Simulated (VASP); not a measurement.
A run of VASP 6.6.1:

File INCAR:

```
SYSTEM = Ni
  PREC = Accurate
  ENCUT = 520
  EDIFF = 1E-6
  ISMEAR = 0
  SIGMA = 0.1
  LREAL = .False.
  LASPH = .True.
  NELM = 150
  ALGO = Normal
  ISIF = 2
  LWAVE = .False.
  LCHARG = .False.
  ISPIN = 2
  MAGMOM = 0.65 0.65 0.65
  LORBIT = 11
  LMAXMIX = 4
  NBANDS = 26
  KPAR = 4
```

File KPOINTS:

```
regular mesh
0
Gamma
  9 6 26
  0 0 0
```

Contents of POSCAR:

```
Ni
1.0
    3.9621890774     -0.0000000028      0.0005896626
   -0.0000000039      5.6033815918      0.0000525722
   -1.9809016756      0.0000121601      1.2914830907
Ni
3
Direct
    0.0000000000      0.0000000000      0.0000000000
    0.3333333333      0.6666666667      0.0000000000
    0.6666666667      0.3333333333      0.0000000000
```

Potentials or basis: VASP PAW LDA potentials, release 64 (Ni).

The run is started by

```bash
$ cat potpaw_LDA.64/Ni/POTCAR > POTCAR
$ mpirun -np 4 vasp_std > vasp.out
```

Hardware: 4 MPI ranks on Intel(R) Xeon(R) Platinum 8259CL CPU @ 2.50GHz (Skylake/Cascade Lake), with other jobs on the host.

Q: Estimate the wall time of this run.

A: It took 5.9 min on 4 MPI ranks on Intel(R) Xeon(R) Platinum 8259CL CPU @ 2.50GHz (Skylake/Cascade Lake), with other jobs on the host, peak memory 0.72 GiB a rank. Counts: scf iterations 13, k points 704.
